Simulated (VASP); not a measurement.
# MoOs in VASP: notebook

MoOs is run at these levels: LDA; tasks: single point.

Everything below comes from runs of VASP 6.6.1. Logs are shortened: lines on timing, memory, paths and dates and some standing lists are left out, and cuts for length are marked.

### 1 The cell of the first run

The typed cell holds 2 atoms: a = 2.782 Å, b = 2.782 Å, c = 4.507 Å, α = 90.00°, β = 90.00°, γ = 120.00°.

### 2 Single point, LDA

File INCAR:

```
ALGO = Normal
EDIFF = 1E-6
ENCUT = 520
ISIF = 2
ISMEAR = 1
LASPH = True
LCHARG = True
LELF = True
LREAL = False
LVHAR = True
LWAVE = False
NBANDS = 18
NELM = 80
PREC = Accurate
SIGMA = 0.05
```

File KPOINTS:

```
k-points
0
Gamma
  9 9 5
```

File POSCAR:

```
MoOs
1.0
    2.7817556900      0.0000000000      0.0000000000
   -1.3908778400      2.4090710900      0.0000000000
    0.0000000000      0.0000000000      4.5070550000
Mo Os
1 1
Direct
    0.7059008916      0.3632484913      0.4739852837
    0.3694077026      0.6922341289     -0.0242516180
```

Potentials or basis: VASP PAW LDA potentials, release 64 (Mo_sv, Os).

Launch:

```console
> cat potpaw_LDA.64/Mo_sv/POTCAR potpaw_LDA.64/Os/POTCAR > POTCAR
> mpirun -np 1 vasp_std > vasp.out
```

OUTCAR:

```text
EDIFF = 1E-6
   ENCUT = 520
   ISIF = 2
   ISMEAR = 1
   LASPH = True
   LREAL = False
   NELM = 80
   PREC = Accurate

 ion  position               nearest neighbor table
   1  0.706  0.363  0.474-   2 2.76   2 2.76   2 2.77   2 2.77   2 2.77   2 2.78
   2  0.369  0.692  0.976-   1 2.76   1 2.76   1 2.77   1 2.77   1 2.77   1 2.78

  LATTYP: Found a hexagonal cell.
 ALAT       =     2.7817556900
 C/A-ratio  =     1.6202195672

  Lattice vectors:

 A1 = (   2.7817556900,   0.0000000000,   0.0000000000)
 A2 = (  -1.3908778400,   2.4090710900,   0.0000000000)
 A3 = (   0.0000000000,   0.0000000000,   4.5070550000)

Analysis of symmetry for initial positions (statically):
=====================================================================
 Subroutine PRICEL returns:
 Original cell was already a primitive cell.

 Routine SETGRP: Setting up the symmetry group for a
 hexagonal supercell.

 Subroutine GETGRP returns: Found  1 space group operations
 (whereof  1 operations were pure point group operations)
 out of a pool of 24 trial point group operations.

The static configuration has the point symmetry C_1 .

Analysis of symmetry for dynamics (positions and initial velocities):
=====================================================================
 Subroutine PRICEL returns:
 Original cell was already a primitive cell.

 Routine SETGRP: Setting up the symmetry group for a
 hexagonal supercell.

 Subroutine GETGRP returns: Found  1 space group operations
 (whereof  1 operations were pure point group operations)
 out of a pool of 24 trial point group operations.

The dynamic configuration has the point symmetry C_1 .

 Subroutine INISYM returns: Found  1 space group operations
 (whereof  1 operations are pure point group operations),
 and found     1 'primitive' translations

----------------------------------------------------------------------------------------

                                     Primitive cell

  volume of cell :      30.2038

  direct lattice vectors                    reciprocal lattice vectors
     2.781755690  0.000000000  0.000000000     0.359485200  0.207548877  0.000000000
    -1.390877840  2.409071090  0.000000000     0.000000000  0.415097755  0.000000000
     0.000000000  0.000000000  4.507055000     0.000000000  0.000000000  0.221874373

  length of vectors
     2.781755690  2.781755683  4.507055000     0.415097754  0.415097755  0.221874373

  position of ions in fractional coordinates (direct lattice)
     0.705900892  0.363248491  0.473985284
     0.369407703  0.692234129  0.975748382

  ion indices of the primitive-cell ions
   primitive index   ion index
                 1           1
                 2           2

----------------------------------------------------------------------------------------

 KPOINTS: k-points

Automatic generation of k-mesh.
 Grid dimensions read from file:
 generate k-points for:    9    9    5

 Generating k-lattice:

  Cartesian coordinates                     Fractional coordinates (reciprocal lattice)
     0.039942800  0.023060986  0.000000000     0.111111111  0.000000000  0.000000000
     0.000000000  0.046121973  0.000000000     0.000000000  0.111111111  0.000000000
     0.000000000  0.000000000  0.044374875     0.000000000  0.000000000  0.200000000

  Length of vectors
     0.046121973  0.046121973  0.044374875

  Shift w.r.t. Gamma in fractional coordinates (k-lattice)
     0.000000000  0.000000000  0.000000000

 Subroutine IBZKPT returns following result:
 ===========================================

 Found    203 irreducible k-points:

 Following reciprocal coordinates:
            Coordinates               Weight
  0.000000  0.000000  0.000000      1.000000
  0.111111  0.000000  0.000000      2.000000
  0.000000  0.111111  0.000000      2.000000
 -0.111111  0.111111  0.000000      2.000000
  0.222222 -0.000000  0.000000      2.000000
  0.000000  0.222222  0.000000      2.000000
[... 16 lines left out ...]
  0.333333  0.111111  0.000000      2.000000
 -0.111111  0.444444  0.000000      2.000000
 [... further k-points ...]
   k-points           NKPTS =    203   k-points in BZ     NKDIM =    203   number of bands    NBANDS=     18
   number of dos      NEDOS =    301   number of ions     NIONS =      2
   total plane-waves  NPLWV =  20736
   dimension x,y,z NGX =    24 NGY =   24 NGZ =   36
   dimension x,y,z NGXF=    48 NGYF=   48 NGZF=   72
   ions per type =               1   1
   NGX,Y,Z   is equivalent  to a cutoff of  14.34, 14.34, 13.28 a.u.
   NGXF,Y,Z  is equivalent  to a cutoff of  28.69, 28.69, 26.56 a.u.
 SYSTEM =  unknown system
   PREC   = accura    normal or accurate (medium, high low for compatibility)
   ISTART =      0    job   : 0-new  1-cont  2-samecut
   ICHARG =      2    charge: 1-file 2-atom 10-const
   ISPIN  =      1    spin polarized calculation?
   LNONCOLLINEAR =      F non collinear calculations
   LSORBIT =      F    spin-orbit coupling
   LASPH  =      T    aspherical Exc in radial PAW
   ENCUT  =  520.0 eV  38.22 Ry    6.18 a.u.   5.17  5.17  8.38*2*pi/ulx,y,z
   NELM   =     80;   NELMIN=  2; NELMDL= -5     # of ELM steps
   EDIFF  = 0.1E-05   stopping-criterion for ELM
   LREAL  =      F    real-space projection
   EDIFFG = 0.1E-04   stopping-criterion for IOM
   NSW    =      0    number of steps for IOM
   IBRION =     -1    ionic relax: 0-MD 1-quasi-New 2-CG
   NFREE  =      0    steps in history (QN), initial steepest desc. (CG)
   ISIF   =      2    stress and relaxation
   ISYM   =      2    0-nonsym 1-usesym 2-fastsym
   POTIM  = 0.5000    time-step for ionic-motion
   TEBEG  =    0.0;   TEEND  =   0.0 temperature during run
   PSTRESS=    0.0 pullay stress
   NELECT =      22.0000    total number of electrons
   NUPDOWN=      -1.0000    fix difference up-down
   EMIN   =  10.00;   EMAX   =-10.00  energy-range for DOS
   EFERMI =   0.00;   METHOD = LEGACY
   ISMEAR =     1;   SIGMA  =   0.05  broadening in eV -4-tet -1-fermi 0-gaus
   EFERMI_NEDOS =   21; number of points for ismear=-14 and -15
   IALGO  =     38    algorithm
   IMIX   =      4    mixing-type and parameters
     AMIX     =   0.40;   BMIX     =  1.00
     AMIX_MAG =   1.60;   BMIX_MAG =  1.00
  volume/ion in A,a.u.               =      15.10       101.91
  Fermi-wavevector in a.u.,A,eV,Ry     =   1.472975  2.783518 29.519934  2.169654
  Thomas-Fermi vector in A             =   2.587924
   LORBIT       =      0    0 simple, 1 ext, 2 COOP (PROOUT), +10 PAW based schemes
   GGA     = CA    functional components
   LHFCALC =     F    Hartree Fock is set to
   AEXX    =    0.0000 exact exchange contribution
   IVDW    =     0    specifies the selected vdW correction
   LEPSILON=     F    determine dielectric tensor
   LRPA    =     F    only Hartree local field effects (RPA)
 non-spin polarized calculation
 Methfessel and Paxton  Order N= 1 SIGMA  =   0.05
  energy-cutoff  :      520.00
  volume of cell :       30.20
 maximum number of plane-waves:       827
 NGX is ok and might be reduce to    24
   NGX = 11   NGY = 11   NGZ = 17

 number of electron      22.0000002 magnetization

 Free energy of the ion-electron system (eV)
  ---------------------------------------------------
  ext. energy  EPLUGINS =         0.00000000
  ---------------------------------------------------
  free energy    TOTEN  =       -24.59149361 eV

  energy without entropy =      -24.59146014  energy(sigma->0) =      -24.59148245

 E-fermi :  10.3036     XC(G=0): -13.7653

 val. band max:       10.2930514366   @ k =   0.3333   0.3333   0.0000
 cond. band min:      10.3279363202   @ k =   0.2222   0.4444   0.4000
 fundamental gap:      0.0348848836
 Fermi energy:        10.3036402583

 k-point     1 :       0.0000    0.0000    0.0000
  band No.  band energies     occupation
      1     -50.1642      2.00000
      2     -24.5110      2.00000
      3     -23.7629      2.00000
      4     -23.7613      2.00000
      5       1.5136      2.00000
      6       4.5938      2.00000
[... 10 lines left out ...]
     17      20.3206      0.00000
     18      24.1431      0.00000

 k-point     2 :       0.1111    0.0000    0.0000
  band No.  band energies     occupation
      1     -50.1426      2.00000
      2     -24.4922      2.00000
      3     -23.9070      2.00000
      4     -23.7954      2.00000
      5       1.9861      2.00000
      6       4.9724      2.00000
[... 10 lines left out ...]
     17      20.2642      0.00000
     18      25.0781      0.00000

 k-point     3 :       0.0000    0.1111    0.0000
  band No.  band energies     occupation
      1     -50.1426      2.00000
      2     -24.4921      2.00000
      3     -23.9083      2.00000
      4     -23.7940      2.00000
      5       1.9856      2.00000
      6       4.9689      2.00000
[... 10 lines left out ...]
     17      20.2664      0.00000
     18      25.0884      0.00000

 k-point     4 :      -0.1111    0.1111    0.0000
  band No.  band energies     occupation
      1     -50.1426      2.00000
      2     -24.4922      2.00000
      3     -23.9073      2.00000
      4     -23.7950      2.00000
      5       1.9859      2.00000
      6       4.9715      2.00000
[... 375 lines left out ...]
      4     -23.9846      2.00000
      5       4.2033      2.00000
      6       5.8892      2.00000
[... 10 lines left out ...]
     17      19.7969      0.00000
     18      23.5348      0.00000

 k-point    23 :       0.3333    0.1111    0.0000
  band No.  band energies     occupation
      1     -49.9923      2.00000
      2     -24.7831      2.00000
      3     -24.3604      2.00000
      4     -24.0877      2.00000
      5       4.8206      2.00000
      6       5.7258      2.00000
[... 10 lines left out ...]
     17      20.0929      0.00000
     18      21.8014      0.00000

 k-point    24 :      -0.1111    0.4444    0.0000
  band No.  band energies     occupation
      1     -49.9923      2.00000
      2     -24.7840      2.00000
      3     -24.3600      2.00000
      4     -24.0866      2.00000
      5       4.8074      2.00000
      6       5.6932      2.00000
[... 10 lines left out ...]
     17      20.0783      0.00000
     18      21.7236      0.00000

 [... further k-points ...]

------------------------ aborting loop because EDIFF is reached ----------------------------------------

  FORCE on cell =-STRESS in cart. coord.  units (eV):
  Direction    XX          YY          ZZ          XY          YZ          ZX
  --------------------------------------------------------------------------------------
  -------------------------------------------------------------------------------------
  Total       -2.9381532     -2.9551707     -2.9846486      0.0022908     -0.0030125     -0.0007935
  in kB     -155.8560106   -156.7587130   -158.3223865      0.1215193     -0.1597993     -0.0420904
  external PRESSURE =    -156.9790367 kB  Pullay stress =       0.0000000 kB

 VOLUME and BASIS-vectors are now :
 -----------------------------------------------------------------------------
  energy-cutoff  :      520.00
  volume of cell :       30.20
      direct lattice vectors                 reciprocal lattice vectors
     2.781755690  0.000000000  0.000000000     0.359485200  0.207548877  0.000000000
    -1.390877840  2.409071090  0.000000000     0.000000000  0.415097755  0.000000000
     0.000000000  0.000000000  4.507055000     0.000000000  0.000000000  0.221874373

 POSITION                                       TOTAL-FORCE (eV/Angst)
 -----------------------------------------------------------------------------------
      1.45841      0.87509      2.13628        -0.013912     -0.053119      0.034312
      0.06479      1.66764      4.39775         0.013912      0.053119     -0.034312
 -----------------------------------------------------------------------------------
    total drift:                               -0.000009      0.000016     -0.000134

  FREE ENERGIE OF THE ION-ELECTRON SYSTEM (eV)
  ---------------------------------------------------
  free  energy   TOTEN  =       -24.5914936129 eV

  energy  without entropy=      -24.5914601361  energy(sigma->0) =      -24.59148245
```

Wall time 71 s (1 thread of Intel Xeon Platinum 8488C (Sapphire Rapids), shared host); peak memory 0.23 GiB.

Results:

- Free energy: -24.5915 eV
- Pressure: -15.7 GPa
- Largest force: 0.065 eV/Å
- Band gap on the k mesh: zero (bands 11 and 12 overlap by 2.43 eV)

Forces in eV/Å, atoms in the order of the input:
```
Mo  -0.014 -0.053  0.034
Os   0.014  0.053 -0.034
```

Stress tensor (GPa, compression positive):
```
-15.59   0.01   0.00
  0.01 -15.68  -0.02
  0.00  -0.02 -15.83
```

Levels at points of the mesh, in eV from the Fermi level:
```
           k point  band 8  band 9  band 10  band 11  band 12  band 13  band 14  band 15
(0.00, 0.00, 0.00)   -2.13   -1.61    -0.43    -0.42    -0.27    -0.21     1.02     2.91
```

Caveat: the cell stands under tension; spin-orbit coupling is left out, which moves the levels of the heavy elements.

### 3 Single point, LDA

File INCAR:

```
PREC = Accurate
ENCUT = 520
EDIFF = 1E-6
ISMEAR = 1
SIGMA = 0.05
LREAL = False
LASPH = True
NELM = 80
ALGO = Normal
ISIF = 2
LWAVE = False
LCHARG = False
NBANDS = 18
```

File KPOINTS:

```
regular mesh
0
Gamma
  9 9 5
```

File POSCAR:

```
MoOs
1.0
    2.7817556900      0.0000000000      0.0000000000
   -1.3908778400      2.4090710900      0.0000000000
    0.0000000000      0.0000000000      4.5070550000
Mo Os
1 1
Direct
    0.7047227704      0.3629232553      0.4744162913
    0.3705858333      0.6925593728     -0.0246827952
```

Potentials or basis: VASP PAW LDA potentials, release 64 (Mo_sv, Os).

Launch:

```console
> cat potpaw_LDA.64/Mo_sv/POTCAR potpaw_LDA.64/Os/POTCAR > POTCAR
> mpirun -np 1 vasp_std > vasp.out
```

Wall time 54 s (1 thread of Intel Xeon Platinum 8488C (Sapphire Rapids), shared host); peak memory 0.23 GiB.

The run converged. Its results:

```yaml
Free_energy: -24.5917 eV
Pressure: -15.7 GPa
Largest_force: 0.051 eV/Å
Band_gap_on_the_k_mesh: zero (bands 11 and 12 overlap by 2.43 eV)
```

Forces in eV/Å, atoms in the order of the input:
```
Mo   0.015 -0.045  0.018
Os  -0.015  0.045 -0.018
```

Stress tensor (GPa, compression positive):
```
-15.60  -0.01   0.00
 -0.01 -15.67  -0.01
  0.00  -0.01 -15.84
```

Levels at points of the mesh, in eV from the Fermi level:
| k point | band 8 | band 9 | band 10 | band 11 | band 12 | band 13 | band 14 | band 15 |
| --- | --- | --- | --- | --- | --- | --- | --- | --- |
| (0.00, 0.00, 0.00) | -2.13 | -1.61 | -0.43 | -0.42 | -0.26 | -0.22 | 1.02 | 2.92 |

Caveat: the cell stands under tension; spin-orbit coupling is left out, which moves the levels of the heavy elements.

### 4 Single point, LDA

File INCAR:

```
ALGO = Normal ; EDIFF = 1E-6
ENCUT = 520 ; ISIF = 2
ISMEAR = 1 ; LASPH = True
LCHARG = False ; LREAL = False
LWAVE = False ; NBANDS = 18
NELM = 100 ; PREC = Accurate
SIGMA = 0.05
```

File KPOINTS:

```
k-points
0
Gamma
  9 9 5
```

File POSCAR:

```
MoOs
1.0
    2.7817556900      0.0000000000      0.0000000000
   -1.3908778400      2.4090710900      0.0000000000
    0.0000000000      0.0000000000      4.5070550000
Mo Os
1 1
Direct
    0.7044219188      0.3624788623      0.4745651108
    0.3708866885      0.6930037746     -0.0248319446
```

Launch:

```console
> cat potpaw_LDA.64/Mo_sv/POTCAR potpaw_LDA.64/Os/POTCAR > POTCAR
> mpirun -np 1 vasp_std > vasp.out
```

Wall time 69 s (1 thread of Intel Xeon Platinum 8488C (Sapphire Rapids), shared host); peak memory 0.23 GiB.

Results (log left out):

```yaml
Free_energy: -24.5918 eV
Pressure: -15.7 GPa
Largest_force: 0.040 eV/Å
Band_gap_on_the_k_mesh: zero (bands 11 and 12 overlap by 2.43 eV)
```

Forces in eV/Å, atoms in the order of the input:
```
Mo   0.017 -0.034  0.012
Os  -0.017  0.034 -0.012
```

Stress tensor (GPa, compression positive):
```
-15.61  -0.01   0.00
 -0.01 -15.67   0.00
  0.00   0.00 -15.85
```

Levels at points of the mesh, in eV from the Fermi level:
| k point | band 8 | band 9 | band 10 | band 11 | band 12 | band 13 | band 14 | band 15 |
| --- | --- | --- | --- | --- | --- | --- | --- | --- |
| (0.00, 0.00, 0.00) | -2.13 | -1.61 | -0.43 | -0.42 | -0.26 | -0.22 | 1.02 | 2.92 |

Caveat: the cell stands under tension; spin-orbit coupling is left out, which moves the levels of the heavy elements.

### 5 Single point, LDA

File INCAR:

```
  PREC = Accurate
  ENCUT = 520
  EDIFF = 1E-6
  ISMEAR = 1
  SIGMA = 0.05
  LREAL = False
  LASPH = True
  NELM = 100
  ALGO = Normal
  ISIF = 2
  LWAVE = False
  LCHARG = False
  NBANDS = 18
```

File KPOINTS:

```
Automatic mesh
0
Gamma
  9 9 5
```

File POSCAR:

```
MoOs
1.0
    2.7817556900      0.0000000000      0.0000000000
   -1.3908778400      2.4090710900      0.0000000000
    0.0000000000      0.0000000000      4.5070550000
Mo Os
1 1
Direct
    0.7041373447      0.3611414101      0.4747997414
    0.3711712784      0.6943412778     -0.0250652611
```

Launch:

```console
> cat potpaw_LDA.64/Mo_sv/POTCAR potpaw_LDA.64/Os/POTCAR > POTCAR
> mpirun -np 1 vasp_std > vasp.out
```

Wall time 88 s (1 thread of Intel Xeon Platinum 8488C (Sapphire Rapids), shared host); peak memory 0.23 GiB.

Results (log left out):

| Item | Value |
| --- | --- |
| Free energy | -24.5919 eV |
| Pressure | -15.7 GPa |
| Largest force | 0.007 eV/Å |
| Band gap on the k mesh | zero (bands 11 and 12 overlap by 2.44 eV) |

Forces on the atoms (eV/Å):
```
Mo   0.006 -0.002  0.003
Os  -0.006  0.002 -0.003
```

Stress tensor (GPa, compression positive):
```
-15.64   0.00   0.00
  0.00 -15.64   0.00
  0.00   0.00 -15.85
```

Levels at points of the mesh, in eV from the Fermi level:
```csv
k point,band 8,band 9,band 10,band 11,band 12,band 13,band 14,band 15
"(0.00, 0.00, 0.00)",-2.13,-1.61,-0.42,-0.42,-0.25,-0.24,1.02,2.94
```

Caveat: the cell stands under tension; spin-orbit coupling is left out, which moves the levels of the heavy elements.

### 6 Summary

```csv
cell,gap on the mesh (eV),pressure (GPa),largest force (eV/Å)
"as given, atomic positions A",none,-15.7,0.06
"as given, atomic positions B",none,-15.7,0.05
"as given, atomic positions C",none,-15.7,0.04
"as given, atomic positions D",none,-15.7,0.01
```

Alike in all rows: task single point; level LDA; potentials or basis VASP PAW LDA potentials, release 64 (Mo_sv, Os); no spin polarisation; k mesh 9 × 9 × 5; cutoff (eV) 520; smearing methfessel-paxton 0.05 eV.

Caveats: the cell stands under tension; spin-orbit coupling is left out, which moves the levels of the heavy elements.

Absolute energies hang on the potentials; compare differences alone.

The gap in the log of VASP goes by the Fermi energy; the results here count the filled bands.